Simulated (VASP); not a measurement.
# Cu (P6_3/mmc) in VASP: notebook

Cu is run at these levels: PBE; tasks: single point.

All numbers are computed with VASP 6.6.1; they aren't measurements. Logs are shortened: lines on timing, memory, paths and dates and some standing lists are left out, and cuts for length are marked.

## (1) The cell of the first run

It takes space group P6_3/mmc (No. 194, hexagonal). The conventional cell has a = 2.597 Å, b = 2.597 Å, c = 3.907 Å, α = 90.00°, β = 90.00°, γ = 120.00°. Cu (site symmetry -6m2) has 12 Cu at 2.46 to 2.60 Å within 3.3 Å.

This isn't the form of Cu at room conditions, which is fcc.

## (2) Single point, PBE (strain +0.025 along x and y, -0.050 along z)

INCAR reads:

```
SYSTEM = Cu
PREC     = Accurate       ! precision mode
ENCUT    = 820            ! plane-wave cutoff, eV
EDIFF    = 1E-6           ! SCF threshold, eV
ISMEAR   = 0              ! smearing method
SIGMA    = 0.15           ! smearing width, eV
LREAL    = .False.        ! projectors in reciprocal space
LASPH    = .True.         ! aspherical terms in the spheres
NELM     = 120            ! most SCF steps
ALGO     = Normal         ! electronic algorithm
ISIF     = 2              ! what is computed and relaxed
LWAVE    = .False.        ! write WAVECAR
LCHARG   = .False.        ! write CHGCAR
GGA      = PE             ! functional
NBANDS   = 26             ! bands
GGA_COMPAT= .False.
```

KPOINTS reads:

```
regular mesh
0
Gamma
  24 24 12
  0 0 0
```

POSCAR reads:

```
Cu
1.0
    2.5974490865      0.0000000000      0.0000000000
   -1.2987245433      2.2494568940      0.0000000000
    0.0000000000      0.0000000000      3.9069424500
Cu
2
Direct
    0.3333333333      0.6666666667      0.2500000000
    0.6666666667      0.3333333333      0.7500000000
```

Potentials or basis: VASP PAW PBE potentials, release 64 (Cu_sv_GW).

The run is started by

```bash
> cat potpaw_PBE.64/Cu_sv_GW/POTCAR > POTCAR
> mpirun -np 1 vasp_std > vasp.out
```

OUTCAR:

```text
SYSTEM = Cu
   PREC = Accurate
   ENCUT = 820
   EDIFF = 1E-6
   ISMEAR = 0
   LREAL = .False.
   LASPH = .True.
   NELM = 120
   ISIF = 2
   GGA = PE

 ion  position               nearest neighbor table
   1  0.333  0.667  0.250-   2 2.46   2 2.46   2 2.46   2 2.46   2 2.46   2 2.46
   2  0.667  0.333  0.750-   1 2.46   1 2.46   1 2.46   1 2.46   1 2.46   1 2.46

  LATTYP: Found a hexagonal cell.
 ALAT       =     2.5974490865
 C/A-ratio  =     1.5041459216

  Lattice vectors:

 A1 = (   2.5974490865,   0.0000000000,   0.0000000000)
 A2 = (  -1.2987245433,   2.2494568940,   0.0000000000)
 A3 = (   0.0000000000,   0.0000000000,   3.9069424500)

Analysis of symmetry for initial positions (statically):
=====================================================================
 Subroutine PRICEL returns:
 Original cell was already a primitive cell.

 Routine SETGRP: Setting up the symmetry group for a
 hexagonal supercell.

 Subroutine GETGRP returns: Found 24 space group operations
 (whereof 12 operations were pure point group operations)
 out of a pool of 24 trial point group operations.

The static configuration has the point symmetry D_3d.
 The point group associated with its full space group is D_6h.

Analysis of symmetry for dynamics (positions and initial velocities):
=====================================================================
 Subroutine PRICEL returns:
 Original cell was already a primitive cell.

 Routine SETGRP: Setting up the symmetry group for a
 hexagonal supercell.

 Subroutine GETGRP returns: Found 24 space group operations
 (whereof 12 operations were pure point group operations)
 out of a pool of 24 trial point group operations.

The dynamic configuration has the point symmetry D_3d.
 The point group associated with its full space group is D_6h.

 Subroutine INISYM returns: Found 24 space group operations
 (whereof 12 operations are pure point group operations),
 and found     1 'primitive' translations

----------------------------------------------------------------------------------------

                                     Primitive cell

  volume of cell :      22.8277

  direct lattice vectors                    reciprocal lattice vectors
     2.597449087  0.000000000  0.000000000     0.384993109  0.222275875  0.000000000
    -1.298724543  2.249456894  0.000000000     0.000000000  0.444551751  0.000000000
     0.000000000  0.000000000  3.906942450     0.000000000  0.000000000  0.255954628

  length of vectors
     2.597449087  2.597449087  3.906942450     0.444551751  0.444551751  0.255954628

[... 79 lines left out ...]
   NELM   =    120;   NELMIN=  2; NELMDL= -5     # of ELM steps
   EDIFF  = 0.1E-05   stopping-criterion for ELM
   LREAL  =      F    real-space projection
   EDIFFG = 0.1E-04   stopping-criterion for IOM
   NSW    =      0    number of steps for IOM
   IBRION =     -1    ionic relax: 0-MD 1-quasi-New 2-CG
   NFREE  =      0    steps in history (QN), initial steepest desc. (CG)
   ISIF   =      2    stress and relaxation
   ISYM   =      2    0-nonsym 1-usesym 2-fastsym
   POTIM  = 0.5000    time-step for ionic-motion
   TEBEG  =    0.0;   TEEND  =   0.0 temperature during run
   PSTRESS=    0.0 pullay stress
   NELECT =      38.0000    total number of electrons
   NUPDOWN=      -1.0000    fix difference up-down
   EMIN   =  10.00;   EMAX   =-10.00  energy-range for DOS
   EFERMI =   0.00;   METHOD = LEGACY
   ISMEAR =     0;   SIGMA  =   0.15  broadening in eV -4-tet -1-fermi 0-gaus
   EFERMI_NEDOS =   21; number of points for ismear=-14 and -15
   IALGO  =     38    algorithm
   IMIX   =      4    mixing-type and parameters
     AMIX     =   0.40;   BMIX     =  1.00
     AMIX_MAG =   1.60;   BMIX_MAG =  1.00
  volume/ion in A,a.u.               =      11.41        77.02
  Fermi-wavevector in a.u.,A,eV,Ry     =   1.940210  3.666466 51.217984  3.764416
  Thomas-Fermi vector in A             =   2.970149
   LORBIT       =      0    0 simple, 1 ext, 2 COOP (PROOUT), +10 PAW based schemes
   GGA     = PE    functional components
   LHFCALC =     F    Hartree Fock is set to
   AEXX    =    0.0000 exact exchange contribution
   IVDW    =     0    specifies the selected vdW correction
   LEPSILON=     F    determine dielectric tensor
   LRPA    =     F    only Hartree local field effects (RPA)
 non-spin polarized calculation
 Gauss-broadening in eV      SIGMA  =   0.15
  energy-cutoff  :      820.00
  volume of cell :       22.83
 maximum number of plane-waves:      1237
   NGX = 13   NGY = 13   NGZ = 19

 number of electron      37.9999994 magnetization

 Free energy of the ion-electron system (eV)
  ---------------------------------------------------
  ext. energy  EPLUGINS =         0.00000000
  ---------------------------------------------------
  free energy    TOTEN  =        -7.48847483 eV

  energy without entropy =       -7.48166239  energy(sigma->0) =       -7.48506861

 E-fermi :   8.0287     XC(G=0): -13.5739

 val. band max:        8.0252908910   @ k =   0.4583   0.0833   0.1667
 cond. band min:       8.0406521304   @ k =   0.3750   0.0833   0.5000
 fundamental gap:      0.0153612395
 Fermi energy:         8.0287196818

 k-point     1 :       0.0000    0.0000    0.0000
  band No.  band energies     occupation
      1    -104.6521      2.00000
      2    -104.6281      2.00000
      3     -62.1125      2.00000
      4     -61.9828      2.00000
      5     -61.9828      2.00000
      6     -61.9591      2.00000
[... 685 lines left out ...]
     25      20.2341      0.00000
     26      26.8213      0.00000

 [... further k-points ...]

------------------------ aborting loop because EDIFF is reached ----------------------------------------

  FORCE on cell =-STRESS in cart. coord.  units (eV):
  Direction    XX          YY          ZZ          XY          YZ          ZX
  --------------------------------------------------------------------------------------
  -------------------------------------------------------------------------------------
  Total        0.2331873      0.2331873      2.4911164     -0.0000000      0.0000000      0.0000000
  in kB       16.3664233     16.3664233    174.8408363     -0.0000000      0.0000000      0.0000000
  external PRESSURE =      69.1912277 kB  Pullay stress =       0.0000000 kB

 VOLUME and BASIS-vectors are now :
 -----------------------------------------------------------------------------
  energy-cutoff  :      820.00
  volume of cell :       22.83
      direct lattice vectors                 reciprocal lattice vectors
     2.597449087  0.000000000  0.000000000     0.384993109  0.222275875  0.000000000
    -1.298724543  2.249456894  0.000000000     0.000000000  0.444551751  0.000000000
     0.000000000  0.000000000  3.906942450     0.000000000  0.000000000  0.255954628

 POSITION                                       TOTAL-FORCE (eV/Angst)
 -----------------------------------------------------------------------------------
     -0.00000      1.49964      0.97674        -0.000000      0.000000      0.000000
      1.29872      0.74982      2.93021         0.000000      0.000000      0.000000
 -----------------------------------------------------------------------------------
    total drift:                               -0.000001      0.000000     -0.000000

  FREE ENERGIE OF THE ION-ELECTRON SYSTEM (eV)
  ---------------------------------------------------
  free  energy   TOTEN  =        -7.4884748350 eV

  energy  without entropy=       -7.4816623931  energy(sigma->0) =       -7.48506861
```

stdout:

```text
POSCAR found type information on POSCAR Cu
 POSCAR found :  1 types and       2 ions
 scaLAPACK will be used
 LDA part: xc-table for (Slater+PW92), standard interpolation
 POSCAR, INCAR and KPOINTS ok, starting setup
 FFT: planning ... GRIDC
 FFT: planning ... GRID_SOFT
 FFT: planning ... GRID
 WAVECAR not read
 entering main loop
```

Wall time 8.7 min (1 thread of AMD EPYC 7R13 (Zen 3), shared host); peak memory 0.52 GiB.

What came out:

| Item | Value |
| --- | --- |
| Free energy | -7.4885 eV |
| Pressure | 6.9 GPa |
| Band gap on the k mesh | zero (bands 19 and 20 overlap by 5.64 eV) |

Levels at points of the mesh, in eV from the Fermi level:
| k point | band 15 | band 16 | band 17 | band 18 | band 19 | band 20 | band 21 | band 22 | band 23 | band 24 |
| --- | --- | --- | --- | --- | --- | --- | --- | --- | --- | --- |
| (0.00, 0.00, 0.00) | -2.78 | -2.77 | -2.77 | -1.73 | -1.73 | -0.32 | 5.12 | 20.41 | 20.41 | 20.49 |
| (0.50, 0.00, 0.00) | -2.61 | -1.79 | -1.63 | -1.48 | -0.20 | 1.28 | 8.31 | 9.02 | 11.35 | 11.98 |
| (0.00, 0.00, 0.50) | -3.19 | -3.19 | -1.95 | -1.95 | -1.95 | -1.95 | 14.94 | 14.94 | 21.27 | 21.27 |
| (0.50, 0.00, 0.50) | -1.97 | -1.97 | -1.68 | -1.68 | 0.32 | 0.32 | 4.82 | 4.82 | 15.53 | 15.53 |

Caveat: the cell differs from its parent crystal (strain +0.025 along x and y, -0.050 along z); the stress differs along the axes, from 2 to 17 GPa.

## (3) Single point, PBE (strain +0.025 along x and y, +0.000 along z)

INCAR reads:

```
SYSTEM = Cu
PREC = Accurate
ENCUT = 820
EDIFF = 1E-6
ISMEAR = 0
SIGMA = 0.15
LREAL = .False.
LASPH = .True.
NELM = 120
ALGO = Normal
ISIF = 2
LWAVE = .False.
LCHARG = .False.
GGA = PE
NBANDS = 26
GGA_COMPAT = .False.
```

KPOINTS reads:

```
Automatic mesh
0
Gamma
  24 24 12
  0 0 0
```

POSCAR: that of step 2 with these lines changed.

```diff
@@ -4,3 +4,3 @@
    -1.2987245433      2.2494568940      0.0000000000
-    0.0000000000      0.0000000000      3.9069424500
+    0.0000000000      0.0000000000      4.1125710000
 Cu
```

Potentials or basis: VASP PAW PBE potentials, release 64 (Cu_sv_GW).

The run is started by

```bash
> cat potpaw_PBE.64/Cu_sv_GW/POTCAR > POTCAR
> mpirun -np 1 vasp_std > vasp.out
```

It took 7.3 min on 1 thread of Intel Xeon Platinum 8375C at 2.90GHz (Ice Lake), shared host; peak memory 0.58 GiB.

The run converged. Its results:

```yaml
Free_energy: -7.5703 eV
Pressure: -2.1 GPa
Band_gap_on_the_k_mesh: zero (bands 19 and 20 overlap by 5.72 eV)
```

Stress tensor (GPa, compression positive):
```
-4.02  0.00  0.00
 0.00 -4.02  0.00
 0.00  0.00  1.70
```

Levels at points of the mesh, in eV from the Fermi level:
| k point | band 15 | band 16 | band 17 | band 18 | band 19 | band 20 | band 21 | band 22 | band 23 | band 24 |
| --- | --- | --- | --- | --- | --- | --- | --- | --- | --- | --- |
| (0.00, 0.00, 0.00) | -2.66 | -2.49 | -2.49 | -1.67 | -1.67 | -0.72 | 4.09 | 20.77 | 20.77 | 20.79 |
| (0.50, 0.00, 0.00) | -2.59 | -1.63 | -1.52 | -1.50 | -0.06 | 1.40 | 7.79 | 8.23 | 10.72 | 11.01 |
| (0.00, 0.00, 0.50) | -2.96 | -2.96 | -1.89 | -1.89 | -1.89 | -1.89 | 13.08 | 13.08 | 21.50 | 21.50 |
| (0.50, 0.00, 0.50) | -1.85 | -1.85 | -1.56 | -1.56 | 0.44 | 0.44 | 4.66 | 4.66 | 15.55 | 15.55 |

Caveat: the cell differs from its parent crystal (strain +0.025 along x and y, +0.000 along z); the stress differs along the axes, from -4 to 2 GPa.

The gap in the log of VASP goes by the Fermi energy; the results here count the filled bands.